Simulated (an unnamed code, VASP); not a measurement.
## Two plane-wave programs on Ba

```xyz
2
Lattice="6.9961 0.0000 0.0000 -3.4980 6.0588 0.0000 0.0000 0.0000 4.0267" Properties=species:S:1:pos:R:3 pbc="T T T"
Ba    0.0000    4.0392    2.0133
Ba    3.4980    2.0196    2.0133
```

Change from the starting cell: strain +0.000 along x and y, +0.030 along z, atoms carried along.

Alike in both runs: task single point; functional PBEsol; k mesh 9 × 9 × 12; occupations gaussian, width 0.15 eV; no spin polarisation.

|  | VASP | unnamed code |
| --- | --- | --- |
| version | VASP 6.6.1 | unnamed code |
| potentials or method | VASP PAW PBE potentials, release 64 (Ba_sv) | scalar-relativistic, plane waves, PAW |
| plane-wave cutoff (eV) | 520 | 420 |
| valence electrons in the cell | 20 | 20 |

The unnamed code gave:

| Quantity | Value |
| --- | --- |
| gap on the k mesh at the Fermi level (eV) | none |
| pressure (GPa) | -0.3 |
| traceless stress, the component that is largest in VASP (GPa) | -0.62 |

Which values does VASP return?

gap on the k mesh at the Fermi level (eV): none; pressure (GPa): -0.3; traceless stress, the component that is largest in VASP (GPa): -0.61.

VASP's potentials were made for PBE, not for PBEsol. A gap of «none» marks a metal or a gap that the smearing closes.

Neither program's run includes spin-orbit coupling.
